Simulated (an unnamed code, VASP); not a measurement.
Mg2FeH6: VASP beside the unnamed code

```xyz
9
Lattice="0.0000 3.0754 3.0754 3.0754 0.0000 3.0754 3.0754 3.0754 0.0000" Properties=species:S:1:pos:R:3 pbc="T T T"
Mg    1.5377    1.5377    1.5377
Mg    4.6130    4.6130    4.6130
Fe    0.0000    0.0000    0.0000
H     1.5191    3.0754    3.0754
H     3.0754    1.5191    3.0754
H     4.6316    3.0754    3.0754
H     3.0754    4.6316    3.0754
H     3.0754    3.0754    1.5191
H     3.0754    3.0754    4.6316
```

Alike in both runs: task relaxation of the atoms; functional LDA; k mesh 8 × 8 × 8; occupations gaussian, width 0.02 eV; no spin polarisation.

```csv
,VASP,unnamed code
version,VASP 6.6.1,unnamed code
potentials or method,"VASP PAW LDA potentials, release 64 (Mg, Fe, H)","scalar-relativistic, plane waves, PAW"
plane-wave cutoff (eV),520,420
valence electrons in the cell,18,42
```

VASP gave:

| Property | Result |
| --- | --- |
| gap on the k mesh at the Fermi level, each at its own relaxed structure (eV) | 1.80 |

Q: Estimate the unnamed code's values.

A: gap on the k mesh at the Fermi level, each at its own relaxed structure (eV): 1.83.

LDA's correlation is that of Perdew and Zunger in VASP and of Perdew and Wang (1992) in the unnamed code. VASP's potentials hold 18 valence electrons a cell and the unnamed code's 42, so a difference there can come from the potentials and not from the codes. The unnamed code's warnings: stress scf threshold loose.

Run times:

- unnamed code: 12 s of wall time on 2 threads of an Intel Xeon at 2.5 GHz (Skylake/Cascade Lake), started by `dft run input.yaml --threads 2 --pin off --max-ram 5120MiB --backend cpu --events-out ev --progress --plain --runs-dir out`.

Each run was timed once on a host shared with other jobs, which can slow it. The unnamed code's time covers its whole relaxation, of 4 steps. The unnamed code was a development build.
